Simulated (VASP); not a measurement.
# RaB (P-6m2) in VASP: notebook

Runs on RaB. Level: PBEsol. Tasks: single point.

All numbers are computed with VASP 6.6.1; they aren't measurements. Logs are shortened: lines on timing, memory, paths and dates and some standing lists are left out, and cuts for length are marked.

## Step 1: The cell of the first run

Symmetry: P-6m2, No. 187, hexagonal system. Conventional cell: a = 4.368 Å, b = 4.368 Å, c = 3.890 Å, α = 90.00°, β = 90.00°, γ = 120.00°. Ra (site symmetry -6m2) has 6 B at 3.18 Å and 2 Ra at 3.89 Å within 4.2 Å. Within 4.2 Å of B (site symmetry -6m2) lie 6 Ra at 3.18 Å and 2 B at 3.89 Å.

## Step 2: Single point, PBEsol (32.14 Å³/atom)

INCAR

```
SYSTEM = RaB
  ALGO = Normal
  EDIFF = 1E-6
  ENCUT = 500
  GGA = PS
  GGA_COMPAT = .FALSE.
  ISIF = 2
  ISMEAR = 0
  LASPH = .TRUE.
  LCHARG = .TRUE.
  LELF = .TRUE.
  LREAL = .FALSE.
  LVHAR = .TRUE.
  LWAVE = .FALSE.
  NBANDS = 14
  NELM = 120
  PREC = Accurate
  SIGMA = 0.05
```

KPOINTS

```
k-points
0
G
  6 6 4
  0 0 0
```

POSCAR

```
RaB
1.0
    4.3681304326      0.0000000000      0.0000000000
   -2.1840652163      3.7829119217      0.0000000000
    0.0000000000      0.0000000000      3.8900349392
Ra B
1 1
Direct
    0.0000000000      0.0000000000      0.0000000000
    0.6666666667      0.3333333333      0.5000000000
```

Potentials or basis: VASP PAW PBE potentials, release 64 (Ra_sv, B).

Run with:

```
$ cat potpaw_PBE.64/Ra_sv/POTCAR potpaw_PBE.64/B/POTCAR > POTCAR
$ mpirun -np 1 vasp_std > vasp.out
```

OUTCAR:

```text
SYSTEM = RaB
   EDIFF = 1E-6
   ENCUT = 500
   GGA = PS
   ISIF = 2
   ISMEAR = 0
   LASPH = .TRUE.
   LREAL = .FALSE.
   NELM = 120
   PREC = Accurate

 ion  position               nearest neighbor table
   1  0.000  0.000  0.000-
   2  0.667  0.333  0.500-

  LATTYP: Found a hexagonal cell.
 ALAT       =     4.3681304326
 C/A-ratio  =     0.8905491718

  Lattice vectors:

 A1 = (   4.3681304326,   0.0000000000,   0.0000000000)
 A2 = (  -2.1840652163,   3.7829119217,   0.0000000000)
 A3 = (   0.0000000000,   0.0000000000,   3.8900349392)

Analysis of symmetry for initial positions (statically):
=====================================================================
 Subroutine PRICEL returns:
 Original cell was already a primitive cell.

 Routine SETGRP: Setting up the symmetry group for a
 hexagonal supercell.

 Subroutine GETGRP returns: Found 12 space group operations
 (whereof 12 operations were pure point group operations)
 out of a pool of 24 trial point group operations.

The static configuration has the point symmetry D_3h.

Analysis of symmetry for dynamics (positions and initial velocities):
=====================================================================
 Subroutine PRICEL returns:
 Original cell was already a primitive cell.

 Routine SETGRP: Setting up the symmetry group for a
 hexagonal supercell.

 Subroutine GETGRP returns: Found 12 space group operations
 (whereof 12 operations were pure point group operations)
 out of a pool of 24 trial point group operations.

The dynamic configuration has the point symmetry D_3h.

 Subroutine INISYM returns: Found 12 space group operations
 (whereof 12 operations are pure point group operations),
 and found     1 'primitive' translations

----------------------------------------------------------------------------------------

                                     Primitive cell

  volume of cell :      64.2799

  direct lattice vectors                    reciprocal lattice vectors
     4.368130433  0.000000000  0.000000000     0.228930893  0.132173313  0.000000000
    -2.184065216  3.782911922  0.000000000     0.000000000  0.264346625  0.000000000
     0.000000000  0.000000000  3.890034939     0.000000000  0.000000000  0.257067100

  length of vectors
     4.368130433  4.368130433  3.890034939     0.264346625  0.264346625  0.257067100

  position of ions in fractional coordinates (direct lattice)
     0.000000000  0.000000000  0.000000000
     0.666666667  0.333333333  0.500000000

  ion indices of the primitive-cell ions
   primitive index   ion index
                 1           1
                 2           2

[... 80 lines left out ...]
   EMIN   =  10.00;   EMAX   =-10.00  energy-range for DOS
   EFERMI =   0.00;   METHOD = LEGACY
   ISMEAR =     0;   SIGMA  =   0.05  broadening in eV -4-tet -1-fermi 0-gaus
   EFERMI_NEDOS =   21; number of points for ismear=-14 and -15
   IALGO  =     38    algorithm
   IMIX   =      4    mixing-type and parameters
     AMIX     =   0.40;   BMIX     =  1.00
     AMIX_MAG =   1.60;   BMIX_MAG =  1.00
  volume/ion in A,a.u.               =      32.14       216.89
  Fermi-wavevector in a.u.,A,eV,Ry     =   0.960943  1.815918 12.563768  0.923411
  Thomas-Fermi vector in A             =   2.090271
   LORBIT       =      0    0 simple, 1 ext, 2 COOP (PROOUT), +10 PAW based schemes
   GGA     = PS    functional components
   LHFCALC =     F    Hartree Fock is set to
   AEXX    =    0.0000 exact exchange contribution
   IVDW    =     0    specifies the selected vdW correction
   LEPSILON=     F    determine dielectric tensor
   LRPA    =     F    only Hartree local field effects (RPA)
 non-spin polarized calculation
 Gauss-broadening in eV      SIGMA  =   0.05
  energy-cutoff  :      500.00
  volume of cell :       64.28
 maximum number of plane-waves:      1653
 NGX is ok and might be reduce to    32
   NGX = 15   NGY = 15   NGZ = 15

 number of electron      12.9999998 magnetization

 Free energy of the ion-electron system (eV)
  ---------------------------------------------------
  ext. energy  EPLUGINS =         0.00000000
  ---------------------------------------------------
  free energy    TOTEN  =        -5.90895098 eV

  energy without entropy =       -5.90692562  energy(sigma->0) =       -5.90793830

 E-fermi :   3.0601     XC(G=0):  -8.9139

 val. band max:        3.0512570244   @ k =   0.3333   0.0000   0.5000
 cond. band min:       3.0777770433   @ k =   0.3333   0.3333   0.2500
 fundamental gap:      0.0265200189
 Fermi energy:         3.0600886343

 k-point     1 :       0.0000    0.0000    0.0000
  band No.  band energies     occupation
      1     -26.5575      2.00000
      2      -8.0485      2.00000
      3      -8.0485      2.00000
      4      -7.8456      2.00000
      5      -3.3209      2.00000
      6       3.2053      0.00004
      7       3.2053      0.00004
      8       4.1622      0.00000
      9       4.7390      0.00000
     10       5.7569      0.00000
     11       8.4997      0.00000
     12       8.4997      0.00000
     13      10.1452      0.00000
     14      10.1456      0.00000
[... 326 lines left out ...]
      1     -26.4404      2.00000
      2      -9.0142      2.00000
      3      -8.4692      2.00000
      4      -8.3768      2.00000
      5      -2.2814      2.00000
      6       1.3844      2.00000
      7       2.8039      2.00000
      8       4.3999      0.00000
      9       6.3924      0.00000
     10       8.1947      0.00000
     11       8.8844      0.00000
     12       9.0227      0.00000
     13      10.8066      0.00000
     14      11.3742      0.00000

------------------------ aborting loop because EDIFF is reached ----------------------------------------

  FORCE on cell =-STRESS in cart. coord.  units (eV):
  Direction    XX          YY          ZZ          XY          YZ          ZX
  --------------------------------------------------------------------------------------
  -------------------------------------------------------------------------------------
  Total       -0.9377846     -0.9377846     -0.9424484      0.0000000      0.0000000      0.0000000
  in kB      -23.3742857    -23.3742857    -23.4905299      0.0000000      0.0000000      0.0000000
  external PRESSURE =     -23.4130338 kB  Pullay stress =       0.0000000 kB

 VOLUME and BASIS-vectors are now :
 -----------------------------------------------------------------------------
  energy-cutoff  :      500.00
  volume of cell :       64.28
      direct lattice vectors                 reciprocal lattice vectors
     4.368130433  0.000000000  0.000000000     0.228930893  0.132173313  0.000000000
    -2.184065216  3.782911922  0.000000000     0.000000000  0.264346625  0.000000000
     0.000000000  0.000000000  3.890034939     0.000000000  0.000000000  0.257067100

 POSITION                                       TOTAL-FORCE (eV/Angst)
 -----------------------------------------------------------------------------------
      0.00000      0.00000      0.00000         0.000000      0.000000      0.000000
      2.18407      1.26097      1.94502        -0.000000      0.000000      0.000000
 -----------------------------------------------------------------------------------
    total drift:                               -0.000000      0.000000      0.000000

  FREE ENERGIE OF THE ION-ELECTRON SYSTEM (eV)
  ---------------------------------------------------
  free  energy   TOTEN  =        -5.9089509771 eV

  energy  without entropy=       -5.9069256208  energy(sigma->0) =       -5.90793830
```

stdout:

```text
POSCAR found type information on POSCAR RaB
 POSCAR found :  2 types and       2 ions
 scaLAPACK will be used
 -----------------------------------------------------------------------------
|                                                                             |
|                                                                             |
|     You enforced a specific xc type in the INCAR file but a different       |
|     I HOPE YOU KNOW WHAT YOU ARE DOING!                                     |
|                                                                             |
 -----------------------------------------------------------------------------

 LDA part: xc-table for (Slater+PW92), standard interpolation
 POSCAR, INCAR and KPOINTS ok, starting setup
 FFT: planning ... GRIDC
 FFT: planning ... GRID_SOFT
 FFT: planning ... GRID
 WAVECAR not read
 entering main loop
```

Run time: 14 s. Hardware: 1 thread of AMD EPYC 7R13 (Zen 3), shared host; peak memory 0.16 GiB.

Results:

- Free energy: -5.9090 eV
- Pressure: -2.3 GPa
- Band gap on the k mesh: zero (an odd number of electrons rules out a gap without spin polarisation)

Caveat: the k points lie up to 0.40 Å⁻¹ apart, too coarse for converged energies and pressures of a metal; the PAW data sets were made with another functional, which shifts forces and pressure a little; spin-orbit coupling is left out, which moves the levels of the heavy elements; an odd number of electrons without spin polarisation forces a metal; a magnetic or distorted state may lie lower.

## Step 3: Single point, PBEsol (32.07 Å³/atom)

This run uses another cell than the first one, of 32.07 Å³/atom.

INCAR

```
ALGO     = Normal         # electronic algorithm
EDIFF    = 1E-6           # SCF threshold, eV
ENCUT    = 500            # plane-wave cutoff, eV
GGA      = PS             # functional
GGA_COMPAT= F            
ISIF     = 2              # what is computed and relaxed
ISMEAR   = 0              # smearing method
LASPH    = T              # aspherical terms in the spheres
LCHARG   = F              # write CHGCAR
LREAL    = F              # projectors in reciprocal space
LWAVE    = F              # write WAVECAR
NBANDS   = 14             # bands
NELM     = 120            # most SCF steps
PREC     = Accurate       # precision mode
SIGMA    = 0.05           # smearing width, eV
```

KPOINTS

```
k-points
0
Gamma
  6 6 4
```

POSCAR

```
RaB
1.0
    4.3506040655      0.0000000000      0.0000000000
   -2.1753020328      3.7677336425      0.0000000000
    0.0000000000      0.0000000000      3.9128007781
Ra B
1 1
Direct
    0.0000000000      0.0000000000      0.0000000000
    0.6666666667      0.3333333333      0.5000000000
```

Potentials or basis: VASP PAW PBE potentials, release 64 (Ra_sv, B).

Run with:

```
$ cat potpaw_PBE.64/Ra_sv/POTCAR potpaw_PBE.64/B/POTCAR > POTCAR
$ mpirun -np 1 vasp_std > vasp.out
```

Run time: 15 s. Hardware: 1 thread of AMD EPYC 7R13 (Zen 3), shared host; peak memory 0.16 GiB.

Results (log left out):

| Property | Result |
| --- | --- |
| Free energy | -5.9103 eV |
| Pressure | -2.3 GPa |
| Band gap on the k mesh | zero (an odd number of electrons rules out a gap without spin polarisation) |

Stress tensor (GPa, compression positive):
```
-2.11  0.00  0.00
 0.00 -2.11  0.00
 0.00  0.00 -2.65
```

Levels at points of the mesh, in eV from the Fermi level:
```tsv
k point	band 4	band 5	band 6	band 7	band 8	band 9
(0.00, 0.00, 0.00)	-10.92	-6.38	0.18	0.18	1.09	1.65
(0.50, 0.00, 0.00)	-10.79	-4.91	-1.46	0.65	1.02	1.31
(0.00, 0.00, 0.50)	-10.92	-4.26	-2.18	0.48	0.48	3.59
(0.50, 0.00, 0.50)	-11.10	-5.31	-0.83	-0.36	-0.21	3.25
```

Caveat: the k points lie up to 0.40 Å⁻¹ apart, too coarse for converged energies and pressures of a metal; the PAW data sets were made with another functional, which shifts forces and pressure a little; spin-orbit coupling is left out, which moves the levels of the heavy elements; an odd number of electrons without spin polarisation forces a metal; a magnetic or distorted state may lie lower.

## Step 4: Single point, PBEsol (33.83 Å³/atom)

This run uses another cell than the first one, of 33.83 Å³/atom.

INCAR

```
SYSTEM = RaB
PREC = Accurate
ENCUT = 500
EDIFF = 1E-6
ISMEAR = 0
SIGMA = 0.05
LREAL = .FALSE.
LASPH = .TRUE.
NELM = 120
ALGO = Normal
ISIF = 2
LWAVE = .FALSE.
LCHARG = .TRUE.
GGA = PS
LELF = .TRUE.
LVHAR = .TRUE.
NBANDS = 14
GGA_COMPAT = .FALSE.
```

KPOINTS

```
regular mesh
0
G
  6 6 4
  0 0 0
```

POSCAR

```
RaB
1.0
    4.4434578294      0.0000000000      0.0000000000
   -2.2217289147      3.8481473609      0.0000000000
    0.0000000000      0.0000000000      3.9571176899
Ra B
1 1
Direct
    0.0000000000      0.0000000000      0.0000000000
    0.6666666667      0.3333333333      0.5000000000
```

Run with:

```
$ cat potpaw_PBE.64/Ra_sv/POTCAR potpaw_PBE.64/B/POTCAR > POTCAR
$ mpirun -np 1 vasp_std > vasp.out
```

Wall time 16 s (1 thread of AMD EPYC 7R13 (Zen 3), shared host); peak memory 0.16 GiB.

The run converged. Its results:

| Property | Result |
| --- | --- |
| Free energy | -5.8502 eV |
| Pressure | -3.2 GPa |
| Band gap on the k mesh | zero (an odd number of electrons rules out a gap without spin polarisation) |

Levels at points of the mesh, in eV from the Fermi level:
```tsv
k point	band 3	band 4	band 5	band 6	band 7	band 8	band 9	band 10
(0.00, 0.00, 0.00)	-11.19	-11.01	-6.27	0.20	0.20	1.16	1.62	2.57
(0.50, 0.00, 0.00)	-11.37	-10.90	-4.93	-1.44	0.73	0.96	1.34	5.07
(0.00, 0.00, 0.50)	-11.05	-11.05	-4.35	-2.08	0.49	0.49	3.54	3.54
(0.50, 0.00, 0.50)	-11.71	-11.19	-5.23	-0.79	-0.30	-0.19	3.08	4.97
```

Caveat: the k points lie up to 0.40 Å⁻¹ apart, too coarse for converged energies and pressures of a metal; the PAW data sets were made with another functional, which shifts forces and pressure a little; spin-orbit coupling is left out, which moves the levels of the heavy elements; an odd number of electrons without spin polarisation forces a metal; a magnetic or distorted state may lie lower.

## Step 5: Overview

```csv
cell,gap on the mesh (eV),pressure (GPa)
"a = 4.368, b = 4.368, c = 3.890 Å, angles 90.0, 90.0, 120.0°, 2 atoms",none,-2.3
"a = 4.351, b = 4.351, c = 3.913 Å, angles 90.0, 90.0, 120.0°, 2 atoms",none,-2.3
"a = 4.443, b = 4.443, c = 3.957 Å, angles 90.0, 90.0, 120.0°, 2 atoms",none,-3.2
```

Alike in all rows: task single point; level PBEsol; potentials or basis VASP PAW PBE potentials, release 64 (Ra_sv, B); no spin polarisation; k mesh 6 × 6 × 4; cutoff (eV) 500; smearing gaussian 0.05 eV.

Caveats: all runs use coarse meshes; the PAW data sets were made with another functional, which shifts forces and pressure a little; spin-orbit coupling is left out, which moves the levels of the heavy elements; an odd number of electrons without spin polarisation forces a metal; a magnetic or distorted state may lie lower.

Total energies depend on the potentials used, so only differences within one code and one set of settings carry meaning.

The gap in the log of VASP goes by the Fermi energy; the results here count the filled bands.